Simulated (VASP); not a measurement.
# Al15N16 (a cell with a defect) in VASP: further runs, part 2 of 2

VASP 6.6.1. Earlier steps stand in the parts before.

**4. Single point, PBE, collinear spin**

Input file INCAR:

```
  PREC = Accurate
  ENCUT = 520
  EDIFF = 1E-6
  ISMEAR = -1
  SIGMA = 0.01
  LREAL = Auto
  LASPH = T
  NELM = 200
  ALGO = Normal
  ISIF = 2
  LWAVE = F
  LCHARG = T
  ISPIN = 2
  MAGMOM = 0 0 0 0 0 0 0 0 0 0 0 0 0 0 0 0.33 -0.07 0.05 0.29 0.54 -0.1 0.04 0.02 0.11 -0.5 0.03 0.02 0.01 0.03 0.01 0
  LORBIT = 11
  NUPDOWN = 1.0
  GGA = PE
  LELF = T
  LVHAR = T
  NBANDS = 88
  GGA_COMPAT = F
```

Input file KPOINTS:

```
Automatic mesh
0
Gamma
  1 1 1
```

Input file POSCAR:

```
Al15N16
1.0
    6.2604124000      0.0000000600      0.0000000000
   -3.1302062500      5.4216761500      0.0000000000
    0.0000000000      0.0000000000     10.0361163400
Al N
15 16
Direct
    0.1741049355      0.1811563366      0.3402151673
    0.3459787427      0.1643832930      0.7425232777
    0.1702041497      0.3375701424      0.9967376484
    0.3157722419      0.6829797425      0.2430072468
    0.1662226036      0.8177052386      0.5109712588
    0.3389007285      0.6699026056      0.7594654886
    0.1622268558      0.8488782552      1.0060382580
    0.8035669191      0.1597243966      0.2314903416
    0.6949180382      0.3204189830      0.4998535121
    0.8433683384      0.1628929735      0.7581764442
    0.6689477984      0.3422269993      0.9907584431
    0.8158355928      0.6735365319      0.2538716087
    0.6751250709      0.8268996221      0.5017773638
    0.8377517164      0.6648233591      0.7482442158
    0.6605106579      0.8316394848      0.9989422861
    0.3574024923      0.1528752282      0.4739001461
    0.1522405883      0.3495612682      0.1929307049
    0.3394141951      0.1724841089      0.9416926508
    0.1804176103      0.3351020863      0.7412521685
    0.3572411503      0.7037072804      0.4324067052
    0.1462544681      0.8532604795      0.2037221302
    0.3267298762      0.6770358241      0.9547808809
    0.1694735885      0.8255790029      0.6976156675
    0.8522709726      0.1432352150      0.4155534729
    0.6946695996      0.3664576975      0.1777347870
    0.8308529477      0.1645502102      0.9509365652
    0.6869088061      0.3298758372      0.6927749504
    0.8345257907      0.6534440368      0.4498314734
    0.6448877997      0.8268083222      0.1868505641
    0.8327115246      0.6751742171      0.9374747842
    0.6697407088      0.8339153492      0.6925995838
```

Potentials or basis: VASP PAW PBE potentials, release 64 (Al, N).

Launch:

```console
> cat potpaw_PBE.64/Al/POTCAR potpaw_PBE.64/N/POTCAR > POTCAR
> mpirun -np 1 vasp_gam > vasp.out
```

OUTCAR:

```text
PREC = Accurate
   ENCUT = 520
   EDIFF = 1E-6
   ISMEAR = -1
   LREAL = Auto
   LASPH = T
   NELM = 200
   ISIF = 2
   ISPIN = 2
   LORBIT = 11
   NUPDOWN = 1.0
   GGA = PE

 ion  position               nearest neighbor table
   1  0.174  0.181  0.340-  16 1.83  17 1.86  24 2.05  21 2.40   8 2.51   5 2.83  12 2.96   4 2.97
                            13 3.22   9 3.33
   2  0.346  0.164  0.743-  19 1.82  23 1.89  27 1.91  18 2.00   5 2.99  11 3.05   6 3.08   9 3.09
                            14 3.11  10 3.12  10 3.15   7 3.15  14 3.16   3 3.18   6 3.19
   3  0.170  0.338  0.997-  22 1.89  18 1.89  26 1.90  17 1.98  19 2.57  10 2.98   6 2.99   7 3.04
                            15 3.08   8 3.08   4 3.11  11 3.11  11 3.15   2 3.18  15 3.18   7 3.23
   4  0.316  0.683  0.243-  29 1.88  17 1.88  21 1.88  20 1.91   7 2.94   1 2.97   8 3.02  15 3.08
                             5 3.10  12 3.10   3 3.11  12 3.16   8 3.24  13 3.25
   5  0.166  0.818  0.511-  20 1.85  16 1.86  23 1.87  28 1.90   1 2.83  14 2.97   2 2.99   9 3.04
                             6 3.04   4 3.10  13 3.11  13 3.16  12 3.21   9 3.23
   6  0.339  0.670  0.759-  19 1.83  23 1.87  31 1.92  22 1.96  15 2.97   3 2.99   5 3.04   2 3.08
                            10 3.12  14 3.12   7 3.14  10 3.14  14 3.14  13 3.16   2 3.19
   7  0.162  0.849  0.006-  18 1.87  22 1.89  30 1.92  21 1.99   4 2.94   3 3.04  15 3.09  12 3.12
                            14 3.13  11 3.13  11 3.14   6 3.14   2 3.15  15 3.18   3 3.23
   8  0.804  0.160  0.231-  25 1.82  29 1.86  24 1.88  17 1.93   1 2.51  15 2.94  11 2.97   4 3.02
                             9 3.07   3 3.08  12 3.09  12 3.19   4 3.24  13 3.27
   9  0.695  0.320  0.500-  16 1.85  28 1.88  27 1.94  24 2.00  13 3.03   5 3.04   8 3.07  10 3.08
                             2 3.09  14 3.12  12 3.14   5 3.23  13 3.23   1 3.33
  10  0.843  0.163  0.758-  19 1.84  27 1.87  31 1.90  26 1.94   3 2.98  15 3.01  11 3.02   9 3.08
[... 13 lines left out ...]
  18  0.339  0.172  0.942-  11 1.85   7 1.87   3 1.89   2 2.00
  19  0.180  0.335  0.741-   2 1.82   6 1.83  10 1.84   3 2.57
  20  0.357  0.704  0.432-   5 1.85  13 1.87   4 1.91
  21  0.146  0.853  0.204-  12 1.86   4 1.88   7 1.99   1 2.40
  22  0.327  0.677  0.955-  15 1.86   3 1.89   7 1.89   6 1.96
  23  0.169  0.826  0.698-  14 1.87   6 1.87   5 1.87   2 1.89
  24  0.852  0.143  0.416-   8 1.88  13 1.92   9 2.00   1 2.05
  25  0.695  0.366  0.178-   8 1.82  12 1.84  11 1.88
  26  0.831  0.165  0.951-  15 1.87  11 1.88   3 1.90  10 1.94
  27  0.687  0.330  0.693-  10 1.87  14 1.90   2 1.91   9 1.94
  28  0.835  0.653  0.450-  13 1.88   9 1.88   5 1.90  12 1.98
  29  0.645  0.827  0.187-   8 1.86   4 1.88  12 1.88  15 1.89
  30  0.833  0.675  0.937-  11 1.88  15 1.89  14 1.90   7 1.92
  31  0.670  0.834  0.693-  10 1.90  14 1.91   6 1.92  13 1.92

  LATTYP: Found a hexagonal cell.
 ALAT       =     6.2604124000
 C/A-ratio  =     1.6031078624

  Lattice vectors:

 A1 = (   6.2604124000,   0.0000000600,   0.0000000000)
 A2 = (  -3.1302062500,   5.4216761500,   0.0000000000)
 A3 = (   0.0000000000,   0.0000000000,  10.0361163400)

Analysis of symmetry for initial positions (statically):
=====================================================================
 Subroutine PRICEL returns:
 Original cell was already a primitive cell.

 Routine SETGRP: Setting up the symmetry group for a
 hexagonal supercell.

 Subroutine GETGRP returns: Found  1 space group operations
 (whereof  1 operations were pure point group operations)
 out of a pool of 24 trial point group operations.

The static configuration has the point symmetry C_1 .

Analysis of symmetry for dynamics (positions and initial velocities):
=====================================================================
 Subroutine PRICEL returns:
 Original cell was already a primitive cell.

[... 173 lines left out ...]
   IMIX   =      4    mixing-type and parameters
     AMIX     =   0.40;   BMIX     =  1.00
     AMIX_MAG =   1.60;   BMIX_MAG =  1.00
  volume/ion in A,a.u.               =      10.99        74.15
  Fermi-wavevector in a.u.,A,eV,Ry     =   1.172044  2.214843 18.690164  1.373688
  Thomas-Fermi vector in A             =   2.308479
   LORBIT       =     11    0 simple, 1 ext, 2 COOP (PROOUT), +10 PAW based schemes
   GGA     = PE    functional components
   LHFCALC =     F    Hartree Fock is set to
   AEXX    =    0.0000 exact exchange contribution
   IVDW    =     0    specifies the selected vdW correction
   LEPSILON=     F    determine dielectric tensor
   LRPA    =     F    only Hartree local field effects (RPA)
 spin polarized calculation
  energy-cutoff  :      520.00
  volume of cell :      340.65
 maximum number of plane-waves:      4582
 NGX is ok and might be reduce to    48

 number of electron     125.0000001 magnetization       0.9999972

 Free energy of the ion-electron system (eV)
  ---------------------------------------------------
  ext. energy  EPLUGINS =         0.00000000
  ---------------------------------------------------
  free energy    TOTEN  =      -214.73145915 eV

  energy without entropy =     -214.73145915  energy(sigma->0) =     -214.73145915

 E-fermi :   6.0850     XC(G=0): -10.5623

 val. band max:        5.8625794476   @ k =   0.0000   0.0000   0.0000
 cond. band min:       6.3056083449   @ k =   0.0000   0.0000   0.0000
 fundamental gap:      0.4430288972
 Fermi energy:         6.1669199846

 spin component 1

 k-point     1 :       0.0000    0.0000    0.0000
  band No.  band energies     occupation
      1      -9.5726      1.00000
      2      -8.8011      1.00000
      3      -8.6535      1.00000
      4      -7.6866      1.00000
      5      -7.6472      1.00000
      6      -7.6211      1.00000
[... 66 lines left out ...]
     73      11.4657      0.00000
     74      11.6083      0.00000
 Fermi energy:         6.0849672211

 spin component 2

 k-point     1 :       0.0000    0.0000    0.0000
  band No.  band energies     occupation
      1      -9.5367      1.00000
      2      -8.7470      1.00000
      3      -8.5867      1.00000
      4      -7.7964      1.00000
      5      -7.5853      1.00000
      6      -7.5542      1.00000
[... 66 lines left out ...]
     73      11.4794      0.00000
     74      11.5944      0.00000
 [bands above 74 left out]

------------------------ aborting loop because EDIFF is reached ----------------------------------------

  FORCE on cell =-STRESS in cart. coord.  units (eV):
  Direction    XX          YY          ZZ          XY          YZ          ZX
  --------------------------------------------------------------------------------------
  -------------------------------------------------------------------------------------
  Total       12.4243512     17.2742749     -9.4721195      1.1455815     -4.4941680      7.4070502
  in kB       58.4362173     81.2471626    -44.5508038      5.3880842    -21.1376974     34.8380360
  external PRESSURE =      31.7108587 kB  Pullay stress =       0.0000000 kB

 VOLUME and BASIS-vectors are now :
 -----------------------------------------------------------------------------
  energy-cutoff  :      520.00
  volume of cell :      340.65
      direct lattice vectors                 reciprocal lattice vectors
     6.260412400  0.000000060  0.000000000     0.159733885  0.092222403  0.000000000
    -3.130206250  5.421676150  0.000000000    -0.000000002  0.184444804  0.000000000
     0.000000000  0.000000000 10.036116340     0.000000000  0.000000000  0.099640136

 POSITION                                       TOTAL-FORCE (eV/Angst)
 -----------------------------------------------------------------------------------
      0.52291      0.98217      3.41444         0.036097      0.006106     -0.029710
      1.65142      0.89123      7.45205         0.016677     -0.006205      0.007532
      0.00888      1.83020     10.00337        -0.007290     -0.001046     -0.001913
     -0.16100      3.70289      2.43885         0.013724      0.020632      0.010923
     -1.51896      4.43333      5.12817        -0.026103     -0.005541      0.009662
      0.02473      3.63199      7.62208         0.001501      0.007723      0.001881
[... 23 lines left out ...]
      3.09968      3.66058      9.40861         0.009037     -0.006943      0.011230
      1.58253      4.52122      6.95101         0.005774     -0.000184      0.000684
 -----------------------------------------------------------------------------------
    total drift:                               -0.006814     -0.008736     -0.002326

  FREE ENERGIE OF THE ION-ELECTRON SYSTEM (eV)
  ---------------------------------------------------
  free  energy   TOTEN  =      -214.7314591452 eV

  energy  without entropy=     -214.7314591451  energy(sigma->0) =     -214.73145915

 total charge

# of ion       s       p       d       tot
------------------------------------------
    1        0.365   0.378   0.000   0.743
    2        0.334   0.438   0.000   0.772
    3        0.329   0.428   0.000   0.756
    4        0.338   0.451   0.000   0.789
    5        0.357   0.467   0.000   0.824
    6        0.343   0.451   0.000   0.795
[... 23 lines left out ...]
   30        1.196   2.687   0.000   3.884
   31        1.196   2.665   0.000   3.861
--------------------------------------------------
tot         24.546  48.759   0.000  73.305

 magnetization (x)

# of ion       s       p       d       tot
------------------------------------------
    1       -0.003  -0.002   0.000  -0.005
    2       -0.001  -0.003   0.000  -0.004
    3       -0.001  -0.000   0.000  -0.001
    4       -0.001  -0.002   0.000  -0.003
    5       -0.003  -0.005   0.000  -0.008
    6       -0.001  -0.003   0.000  -0.004
[... 23 lines left out ...]
   30        0.000   0.005   0.000   0.006
   31        0.000   0.001   0.000   0.002
--------------------------------------------------
tot          0.017   0.663   0.000   0.680
```

Wall time 4.2 min (1 thread of Intel Xeon 8481C, shared host); peak memory 0.56 GiB.

What came out:

* Free energy: -214.7315 eV
* Pressure: 3.2 GPa
* Largest force: 0.047 eV/Å
* Net moment: 1.00 μB per cell
* Site moments: Al -0.01, -0.00, +0.00, +0.01 (each value once); N +0.29, -0.06, +0.04, +0.26, +0.48, -0.09, +0.03, +0.02, +0.10, -0.45, +0.01, +0.00 (each value once) μB
* Valence electrons inside the program's atomic spheres: Al 0.74, 0.77, 0.76, 0.79, 0.82, 0.80, 0.83, 0.81 (each value once); N 3.80, 3.85, 3.87, 3.83, 3.75, 3.76, 3.88, 3.90, 3.79, 3.78, 3.86 (each value once)

Forces in eV/Å, atoms in the order of the input:
```
Al   0.036  0.006 -0.030
Al   0.017 -0.006  0.008
Al  -0.007 -0.001 -0.002
Al   0.014  0.021  0.011
Al  -0.026 -0.006  0.010
Al   0.002  0.008  0.002
Al   0.006 -0.009  0.010
Al   0.024 -0.038  0.005
Al   0.013  0.026 -0.001
Al  -0.014 -0.005  0.001
Al   0.003 -0.005 -0.005
Al  -0.004  0.046  0.009
Al   0.013  0.001 -0.016
Al   0.005 -0.006 -0.010
Al  -0.004  0.013 -0.003
N   -0.019 -0.034 -0.015
N   -0.003 -0.027  0.020
N   -0.008 -0.001  0.008
N   -0.008 -0.003 -0.008
N    0.008  0.014  0.005
N    0.010  0.011 -0.027
N   -0.007  0.009 -0.025
N   -0.007  0.014  0.002
N   -0.022 -0.013  0.015
N   -0.007 -0.023  0.002
N    0.000  0.003  0.001
N   -0.007 -0.004 -0.001
N   -0.013  0.011  0.002
N   -0.009  0.005  0.019
N    0.009 -0.007  0.011
N    0.006  0.000  0.001
```

Caveat: the k points lie up to 1.16 Å⁻¹ apart, too coarse for converged energies, forces and pressures; the total moment is fixed, so each spin has its own Fermi level and the state may be an excited one.
